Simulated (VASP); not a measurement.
Wanted: the native input for a VASP 6.6.1 run.

- Task: single point
- Functional: r2SCAN
- Potentials or basis: VASP PAW PBE potentials, release 64 (Yb, S, Au)
- Cutoff: 520 eV
- k mesh: 10 × 10 × 6
- Occupations: gaussian, width 0.1 eV
- Spin: no spin polarisation
- Dipole correction: no
- Further INCAR settings: ALGO = Normal; EDIFF = 1e-06; NBANDS = 34

The system is YbAuS3.

```
Yb S Au
1.0
     3.80395    0.00000    0.00000
     0.00000    3.80395    0.00000
     0.00000    0.00000    7.35124
Yb S Au
1 3 1
Cartesian
  1.9020 1.9020 3.8616
  1.9020 0.0000 1.7372
  0.0000 1.9020 1.7372
  0.0000 0.0000 4.7653
  0.0000 0.0000 7.0722
```

The input as run:

POSCAR

```
YbAuS3
1.0
    3.8039500161      0.0000000000      0.0000000000
    0.0000000000      3.8039500161      0.0000000000
    0.0000000000      0.0000000000      7.3512379815
Yb S Au
1 3 1
Direct
    0.5000000000      0.5000000000      0.5252990107
    0.5000000000      0.0000000000      0.2363141346
    0.0000000000      0.5000000000      0.2363141346
    0.0000000000      0.0000000000      0.6482317140
    0.0000000000      0.0000000000      0.9620410162
```

INCAR.step1

```
ALGO = Normal ; EDIFF = 1E-4
ENCUT = 520 ; GGA = PE
ISMEAR = 0 ; LASPH = T
LCHARG = F ; LREAL = F
LWAVE = T ; NBANDS = 34
NELM = 80 ; PREC = Accurate
SIGMA = 0.1
```

INCAR.step2

```
ALGO = Normal ; EDIFF = 1E-6
ENCUT = 520 ; ISIF = 2
ISMEAR = 0 ; ISTART = 1
LASPH = T ; LCHARG = F
LMIXTAU = T ; LREAL = F
LWAVE = F ; METAGGA = R2SCAN
NBANDS = 34 ; NELM = 80
PREC = Accurate ; SIGMA = 0.1
```

KPOINTS

```
k-points
0
Gamma
  10 10 6
```

Potentials or basis: VASP PAW PBE potentials, release 64 (Yb, S, Au).

Run with:

```console
$ cat potpaw_PBE.64/Yb/POTCAR potpaw_PBE.64/S/POTCAR potpaw_PBE.64/Au/POTCAR > POTCAR
$ cp INCAR.step1 INCAR
$ mpirun -np 1 vasp_std > vasp.out
$ cp INCAR.step2 INCAR
$ mpirun -np 1 vasp_std > vasp.out
```

Results of the run:

| Property | Result |
| --- | --- |
| Pressure | -2.5 GPa |
| Largest force | 0.177 eV/Å |
| Band gap on the k mesh | zero (an odd number of electrons rules out a gap without spin polarisation) |

Caveat: the PAW data sets were made with another functional, which shifts forces and pressure a little; spin-orbit coupling is left out, which moves the levels of the heavy elements; an odd number of electrons without spin polarisation forces a metal; a magnetic or distorted state may lie lower.

It took 39 min on 1 thread of AMD EPYC 7R13, on a shared host, peak memory 0.46 GiB.
